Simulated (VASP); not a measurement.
Here is a VASP 6.6.1 calculation.

The input POSCAR:

```
MgI2
1.0
    4.1572130612      0.0000000000      0.0000000000
   -2.0786065306      3.6002521199      0.0000000000
    0.0000000000      0.0000000000      6.8733253065
Mg I
1 2
Direct
    0.0000000000      0.0000000000      0.0000000000
    0.3333333333      0.6666666667      0.2426220900
    0.6666666667      0.3333333333      0.7573779100
```

The input INCAR.step1:

```
  PREC = Accurate
  ENCUT = 520
  EDIFF = 1E-5
  ISMEAR = 0
  SIGMA = 0.01
  LREAL = F
  LASPH = T
  NELM = 60
  ALGO = Normal
  ISIF = 2
  LWAVE = T
  GGA = PE
  NBANDS = 15
```

Contents of INCAR.step2:

```
  PREC = Accurate
  ENCUT = 520
  EDIFF = 1E-7
  ISMEAR = 0
  SIGMA = 0.01
  LREAL = F
  LASPH = T
  NELM = 60
  ALGO = Normal
  ISIF = 2
  LWAVE = F
  LCHARG = T
  GGA = PE
  LHFCALC = T
  HFSCREEN = 0.2079
  PRECFOCK = Normal
  LELF = T
  LVHAR = T
  ISTART = 1
  NBANDS = 15
```

Contents of KPOINTS:

```
Automatic mesh
0
Gamma
  6 6 2
```

Potentials or basis: VASP PAW PBE potentials, release 64 (Mg, I).

The run is started by

```console
$ cat potpaw_PBE.64/Mg/POTCAR potpaw_PBE.64/I/POTCAR > POTCAR
$ cp INCAR.step1 INCAR
$ mpirun -np 1 vasp_std > vasp.out
$ cp INCAR.step2 INCAR
$ mpirun -np 1 vasp_std > vasp.out
```

Question: Estimate the band gap on the k mesh.

Answer: 4.47 eV (least direct gap 4.67 eV).

Question: Estimate the largest force.

Answer: 0.127 eV/Å.

Stress tensor (GPa, compression positive):
```
0.24 0.00 0.00
0.00 0.24 0.00
0.00 0.00 0.41
```

Caveat: the k points lie up to 0.46 Å⁻¹ apart; the PAW data sets were made with another functional, which shifts forces and pressure a little; spin-orbit coupling is left out, which moves the levels of the heavy elements; this functional lacks dispersion, which binds layers or chains, so the pressure and a relaxed spacing across them are unreliable. A k mesh can miss the band edges.

Timing: the HSE06 single point behind this (3 atoms in its input) took 29 min (wall time) on one MPI rank of virtual AMD Turin. The host was shared with other jobs.
